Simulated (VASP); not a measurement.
# GaBiO2 (P4/mmm) in VASP: single point with PBE

Aim: the single point of GaBiO2 with PBE.

All numbers are computed with VASP 6.6.1; they aren't measurements. Logs are shortened: lines on timing, memory, paths and dates and some standing lists are left out, and cuts for length are marked.

### Step 1. The cell of the first run

Symmetry: P4/mmm, No. 123, tetragonal system. Conventional cell: a = 4.345 Å, b = 4.345 Å, c = 5.771 Å, α = 90.00°, β = 90.00°, γ = 90.00°. Within 3.8 Å of Ga (site symmetry 4/mmm) lie 2 Bi at 2.89 Å and 8 O at 3.61 Å. Bi (site symmetry 4/mmm) has 4 O at 2.17 Å and 2 Ga at 2.89 Å within 2.9 Å. O (site symmetry mmm) has 2 Bi at 2.17 Å within 2.9 Å.

The cell was generated, and may not be a known phase.

### Step 2. Single point, PBE

INCAR

```
ALGO = Normal
EDIFF = 1E-6
ENCUT = 600
GGA = PE
GGA_COMPAT = False
ISIF = 2
ISMEAR = 0
LASPH = True
LCHARG = False
LREAL = False
LWAVE = False
NBANDS = 28
NELM = 120
PREC = Accurate
SIGMA = 0.15
```

KPOINTS

```
k-points
0
Gamma
  4 4 3
```

POSCAR

```
GaBiO2
1.0
    4.3452596842      0.0000000000      0.0000000000
    0.0000000000      4.3452596842      0.0000000000
    0.0000000000      0.0000000000      5.7714857289
Ga Bi O
1 1 2
Direct
    0.5000000000      0.5000000000      0.0000000000
    0.5000000000      0.5000000000      0.5000000000
    0.0000000000      0.5000000000      0.5000000000
    0.5000000000      0.0000000000      0.5000000000
```

Potentials or basis: VASP PAW PBE potentials, release 64 (Ga_d, Bi_d, O).

Command:

```sh
cat potpaw_PBE.64/Ga_d/POTCAR potpaw_PBE.64/Bi_d/POTCAR potpaw_PBE.64/O/POTCAR > POTCAR
mpirun -np 1 vasp_std > vasp.out
```

OUTCAR:

```text
EDIFF = 1E-6
   ENCUT = 600
   GGA = PE
   ISIF = 2
   ISMEAR = 0
   LASPH = True
   LREAL = False
   NELM = 120
   PREC = Accurate

 ion  position               nearest neighbor table
   1  0.500  0.500  0.000-   2 2.89   2 2.89
   2  0.500  0.500  0.500-   3 2.17   4 2.17   4 2.17   3 2.17   1 2.89   1 2.89
   3  0.000  0.500  0.500-   2 2.17   2 2.17
   4  0.500  0.000  0.500-   2 2.17   2 2.17

  LATTYP: Found a simple tetragonal cell.
 ALAT       =     4.3452596842
 C/A-ratio  =     1.3282257329

  Lattice vectors:

 A1 = (   4.3452596842,   0.0000000000,   0.0000000000)
 A2 = (   0.0000000000,   4.3452596842,   0.0000000000)
 A3 = (   0.0000000000,   0.0000000000,   5.7714857289)

Analysis of symmetry for initial positions (statically):
=====================================================================
 Subroutine PRICEL returns:
 Original cell was already a primitive cell.

 Routine SETGRP: Setting up the symmetry group for a
 simple tetragonal supercell.

 Subroutine GETGRP returns: Found 16 space group operations
 (whereof 16 operations were pure point group operations)
 out of a pool of 16 trial point group operations.

The static configuration has the point symmetry D_4h.

Analysis of symmetry for dynamics (positions and initial velocities):
=====================================================================
 Subroutine PRICEL returns:
 Original cell was already a primitive cell.

 Routine SETGRP: Setting up the symmetry group for a
 simple tetragonal supercell.

 Subroutine GETGRP returns: Found 16 space group operations
 (whereof 16 operations were pure point group operations)
 out of a pool of 16 trial point group operations.

The dynamic configuration has the point symmetry D_4h.

 Subroutine INISYM returns: Found 16 space group operations
 (whereof 16 operations are pure point group operations),
 and found     1 'primitive' translations

----------------------------------------------------------------------------------------

                                     Primitive cell

  volume of cell :     108.9730

  direct lattice vectors                    reciprocal lattice vectors
     4.345259684  0.000000000  0.000000000     0.230135843  0.000000000  0.000000000
     0.000000000  4.345259684  0.000000000     0.000000000  0.230135843  0.000000000
     0.000000000  0.000000000  5.771485729     0.000000000  0.000000000  0.173265611

  length of vectors
     4.345259684  4.345259684  5.771485729     0.230135843  0.230135843  0.173265611

  position of ions in fractional coordinates (direct lattice)
     0.500000000  0.500000000  0.000000000
     0.500000000  0.500000000  0.500000000
     0.000000000  0.500000000  0.500000000
     0.500000000  0.000000000  0.500000000

  ion indices of the primitive-cell ions
   primitive index   ion index
                 1           1
                 2           2
                 3           3
                 4           4

----------------------------------------------------------------------------------------

 KPOINTS: k-points

Automatic generation of k-mesh.
 Grid dimensions read from file:
 generate k-points for:    4    4    3

 Generating k-lattice:

  Cartesian coordinates                     Fractional coordinates (reciprocal lattice)
     0.057533961  0.000000000  0.000000000     0.250000000  0.000000000  0.000000000
     0.000000000  0.057533961  0.000000000     0.000000000  0.250000000  0.000000000
     0.000000000  0.000000000  0.057755204     0.000000000  0.000000000  0.333333333

  Length of vectors
     0.057533961  0.057533961  0.057755204

  Shift w.r.t. Gamma in fractional coordinates (k-lattice)
     0.000000000  0.000000000  0.000000000

 Subroutine IBZKPT returns following result:
 ===========================================

 Found     12 irreducible k-points:

 Following reciprocal coordinates:
            Coordinates               Weight
  0.000000  0.000000  0.000000      1.000000
  0.250000  0.000000  0.000000      4.000000
  0.500000  0.000000  0.000000      2.000000
  0.250000  0.250000  0.000000      4.000000
  0.500000  0.250000  0.000000      4.000000
  0.500000  0.500000  0.000000      1.000000
  0.000000  0.000000  0.333333      2.000000
  0.250000  0.000000  0.333333      8.000000
  0.500000  0.000000  0.333333      4.000000
  0.250000  0.250000  0.333333      8.000000
  0.500000  0.250000  0.333333      8.000000
  0.500000  0.500000  0.333333      2.000000
   k-points           NKPTS =     12   k-points in BZ     NKDIM =     12   number of bands    NBANDS=     28
   number of dos      NEDOS =    301   number of ions     NIONS =      4
   total plane-waves  NPLWV =  62208
   dimension x,y,z NGX =    36 NGY =   36 NGZ =   48
   dimension x,y,z NGXF=    72 NGYF=   72 NGZF=   96
   ions per type =               1   1   2
   NGX,Y,Z   is equivalent  to a cutoff of  13.77, 13.77, 13.83 a.u.
   NGXF,Y,Z  is equivalent  to a cutoff of  27.55, 27.55, 27.65 a.u.
 SYSTEM =  unknown system
   PREC   = accura    normal or accurate (medium, high low for compatibility)
   ISTART =      0    job   : 0-new  1-cont  2-samecut
   ICHARG =      2    charge: 1-file 2-atom 10-const
   ISPIN  =      1    spin polarized calculation?
   LNONCOLLINEAR =      F non collinear calculations
   LSORBIT =      F    spin-orbit coupling
   LASPH  =      T    aspherical Exc in radial PAW
   ENCUT  =  600.0 eV  44.10 Ry    6.64 a.u.   8.68  8.68 11.53*2*pi/ulx,y,z
   NELM   =    120;   NELMIN=  2; NELMDL= -5     # of ELM steps
   EDIFF  = 0.1E-05   stopping-criterion for ELM
   LREAL  =      F    real-space projection
   EDIFFG = 0.1E-04   stopping-criterion for IOM
   NSW    =      0    number of steps for IOM
   IBRION =     -1    ionic relax: 0-MD 1-quasi-New 2-CG
   NFREE  =      0    steps in history (QN), initial steepest desc. (CG)
   ISIF   =      2    stress and relaxation
   ISYM   =      2    0-nonsym 1-usesym 2-fastsym
   POTIM  = 0.5000    time-step for ionic-motion
   TEBEG  =    0.0;   TEEND  =   0.0 temperature during run
   PSTRESS=    0.0 pullay stress
   NELECT =      40.0000    total number of electrons
   NUPDOWN=      -1.0000    fix difference up-down
   EMIN   =  10.00;   EMAX   =-10.00  energy-range for DOS
   EFERMI =   0.00;   METHOD = LEGACY
   ISMEAR =     0;   SIGMA  =   0.15  broadening in eV -4-tet -1-fermi 0-gaus
   EFERMI_NEDOS =   21; number of points for ismear=-14 and -15
   IALGO  =     38    algorithm
   IMIX   =      4    mixing-type and parameters
     AMIX     =   0.40;   BMIX     =  1.00
     AMIX_MAG =   1.60;   BMIX_MAG =  1.00
  volume/ion in A,a.u.               =      27.24       183.85
  Fermi-wavevector in a.u.,A,eV,Ry     =   1.172164  2.215069 18.693983  1.373969
  Thomas-Fermi vector in A             =   2.308597
   LORBIT       =      0    0 simple, 1 ext, 2 COOP (PROOUT), +10 PAW based schemes
   GGA     = PE    functional components
   LHFCALC =     F    Hartree Fock is set to
   AEXX    =    0.0000 exact exchange contribution
   IVDW    =     0    specifies the selected vdW correction
   LEPSILON=     F    determine dielectric tensor
   LRPA    =     F    only Hartree local field effects (RPA)
 non-spin polarized calculation
 Gauss-broadening in eV      SIGMA  =   0.15
  energy-cutoff  :      600.00
  volume of cell :      108.97
 maximum number of plane-waves:      3687
 NGX is ok and might be reduce to    36

 number of electron      40.0000011 magnetization

 Free energy of the ion-electron system (eV)
  ---------------------------------------------------
  ext. energy  EPLUGINS =         0.00000000
  ---------------------------------------------------
  free energy    TOTEN  =       -17.01758766 eV

  energy without entropy =      -16.99071165  energy(sigma->0) =      -17.00414965

 E-fermi :   1.4720     XC(G=0):  -7.6730

 val. band max:        1.4247910017   @ k =   0.5000   0.0000   0.3333
 cond. band min:       1.4989395496   @ k =   0.5000   0.5000   0.3333
 fundamental gap:      0.0741485479
 Fermi energy:         1.4719797489

 k-point     1 :       0.0000    0.0000    0.0000
  band No.  band energies     occupation
      1     -21.0927      2.00000
      2     -21.0783      2.00000
      3     -20.8243      2.00000
      4     -20.8243      2.00000
      5     -20.6185      2.00000
      6     -15.9661      2.00000
[... 20 lines left out ...]
     27      10.3839      0.00000
     28      10.3839      0.00000

 k-point     2 :       0.2500    0.0000    0.0000
  band No.  band energies     occupation
      1     -21.0825      2.00000
      2     -20.9962      2.00000
      3     -20.8290      2.00000
      4     -20.8242      2.00000
      5     -20.6228      2.00000
      6     -15.7740      2.00000
[... 20 lines left out ...]
     27      10.2062      0.00000
     28      10.5335      0.00000

 k-point     3 :       0.5000    0.0000    0.0000
  band No.  band energies     occupation
      1     -21.0820      2.00000
      2     -20.9006      2.00000
      3     -20.8337      2.00000
      4     -20.8241      2.00000
      5     -20.6271      2.00000
      6     -15.1813      2.00000
[... 20 lines left out ...]
     27      10.2355      0.00000
     28      10.2543      0.00000

 k-point     4 :       0.2500    0.2500    0.0000
  band No.  band energies     occupation
      1     -21.0276      2.00000
      2     -20.9563      2.00000
      3     -20.8289      2.00000
      4     -20.8289      2.00000
      5     -20.6272      2.00000
      6     -15.6266      2.00000
[... 20 lines left out ...]
     27       9.1224      0.00000
     28      10.1521      0.00000

 k-point     5 :       0.5000    0.2500    0.0000
  band No.  band energies     occupation
      1     -21.0159      2.00000
      2     -20.8686      2.00000
      3     -20.8335      2.00000
      4     -20.8287      2.00000
      5     -20.6316      2.00000
      6     -15.1748      2.00000
[... 20 lines left out ...]
     27       9.0517      0.00000
     28      10.0188      0.00000

 k-point     6 :       0.5000    0.5000    0.0000
  band No.  band energies     occupation
      1     -20.9781      2.00000
      2     -20.8334      2.00000
      3     -20.8334      2.00000
      4     -20.8035      2.00000
      5     -20.6361      2.00000
      6     -15.1683      2.00000
[... 20 lines left out ...]
     27       9.9557      0.00000
     28       9.9557      0.00000

 k-point     7 :       0.0000    0.0000    0.3333
  band No.  band energies     occupation
      1     -21.0926      2.00000
      2     -21.0738      2.00000
      3     -20.8240      2.00000
      4     -20.8240      2.00000
      5     -20.6185      2.00000
      6     -15.9464      2.00000
[... 20 lines left out ...]
     27       9.3941      0.00000
     28       9.3941      0.00000

 k-point     8 :       0.2500    0.0000    0.3333
  band No.  band energies     occupation
      1     -21.0797      2.00000
      2     -20.9943      2.00000
      3     -20.8287      2.00000
      4     -20.8239      2.00000
      5     -20.6228      2.00000
      6     -15.7567      2.00000
[... 20 lines left out ...]
     27       9.2310      0.00000
     28      10.5107      0.00000

 k-point     9 :       0.5000    0.0000    0.3333
  band No.  band energies     occupation
      1     -21.0790      2.00000
      2     -20.8987      2.00000
      3     -20.8334      2.00000
      4     -20.8238      2.00000
      5     -20.6271      2.00000
      6     -15.1829      2.00000
[... 20 lines left out ...]
     27       9.3887      0.00000
     28      10.2500      0.00000

 k-point    10 :       0.2500    0.2500    0.3333
  band No.  band energies     occupation
      1     -21.0227      2.00000
      2     -20.9562      2.00000
      3     -20.8286      2.00000
      4     -20.8285      2.00000
      5     -20.6272      2.00000
      6     -15.6124      2.00000
[... 20 lines left out ...]
     27       8.7874      0.00000
     28      10.7639      0.00000

 k-point    11 :       0.5000    0.2500    0.3333
  band No.  band energies     occupation
      1     -21.0115      2.00000
      2     -20.8680      2.00000
      3     -20.8332      2.00000
      4     -20.8284      2.00000
      5     -20.6316      2.00000
      6     -15.1764      2.00000
[... 20 lines left out ...]
     27       7.8863      0.00000
     28      10.1965      0.00000

 k-point    12 :       0.5000    0.5000    0.3333
  band No.  band energies     occupation
      1     -20.9729      2.00000
      2     -20.8331      2.00000
      3     -20.8331      2.00000
      4     -20.8034      2.00000
      5     -20.6361      2.00000
      6     -15.1699      2.00000
[... 20 lines left out ...]
     27       7.5162      0.00000
     28      10.5972      0.00000

------------------------ aborting loop because EDIFF is reached ----------------------------------------

  FORCE on cell =-STRESS in cart. coord.  units (eV):
  Direction    XX          YY          ZZ          XY          YZ          ZX
  --------------------------------------------------------------------------------------
  -------------------------------------------------------------------------------------
  Total        0.0395834      0.0395834      0.1350855      0.0000000      0.0000000      0.0000000
  in kB        0.5819746      0.5819746      1.9860966      0.0000000      0.0000000      0.0000000
  external PRESSURE =       1.0500153 kB  Pullay stress =       0.0000000 kB

 VOLUME and BASIS-vectors are now :
 -----------------------------------------------------------------------------
  energy-cutoff  :      600.00
  volume of cell :      108.97
      direct lattice vectors                 reciprocal lattice vectors
     4.345259684  0.000000000  0.000000000     0.230135843  0.000000000  0.000000000
     0.000000000  4.345259684  0.000000000     0.000000000  0.230135843  0.000000000
     0.000000000  0.000000000  5.771485729     0.000000000  0.000000000  0.173265611

 POSITION                                       TOTAL-FORCE (eV/Angst)
 -----------------------------------------------------------------------------------
      2.17263      2.17263      0.00000         0.000000      0.000000      0.000000
      2.17263      2.17263      2.88574         0.000000      0.000000      0.000000
      0.00000      2.17263      2.88574         0.000000      0.000000      0.000000
      2.17263      0.00000      2.88574         0.000000      0.000000      0.000000
 -----------------------------------------------------------------------------------
    total drift:                                0.000000      0.000000      0.000000

  FREE ENERGIE OF THE ION-ELECTRON SYSTEM (eV)
  ---------------------------------------------------
  free  energy   TOTEN  =       -17.0175876586 eV

  energy  without entropy=      -16.9907116469  energy(sigma->0) =      -17.00414965
```

It took 53 s on 1 thread of Intel Xeon 8481C, shared host; peak memory 0.26 GiB.

What came out:

```yaml
Free_energy: -17.0176 eV
Pressure: 0.1 GPa
Band_gap_on_the_k_mesh: zero (bands 20 and 21 overlap by 0.25 eV)
```

Stress tensor (GPa, compression positive):
```
0.06 0.00 0.00
0.00 0.06 0.00
0.00 0.00 0.20
```

Levels at points of the mesh, in eV from the Fermi level:
| k point | band 17 | band 18 | band 19 | band 20 | band 21 | band 22 | band 23 | band 24 |
| --- | --- | --- | --- | --- | --- | --- | --- | --- |
| (0.00, 0.00, 0.00) | -4.08 | -1.28 | -0.88 | -0.88 | 0.45 | 2.57 | 2.57 | 5.45 |
| (0.50, 0.00, 0.00) | -1.72 | -1.61 | -0.99 | -0.12 | 0.15 | 0.76 | 2.83 | 6.09 |
| (0.50, 0.50, 0.00) | -1.56 | -1.56 | -1.37 | -0.08 | 0.34 | 0.34 | 2.28 | 5.31 |

Caveat: the k points lie up to 0.36 Å⁻¹ apart; spin-orbit coupling is left out, which moves the levels of the heavy elements.

The gap in the log of VASP goes by the Fermi energy; the results here count the filled bands.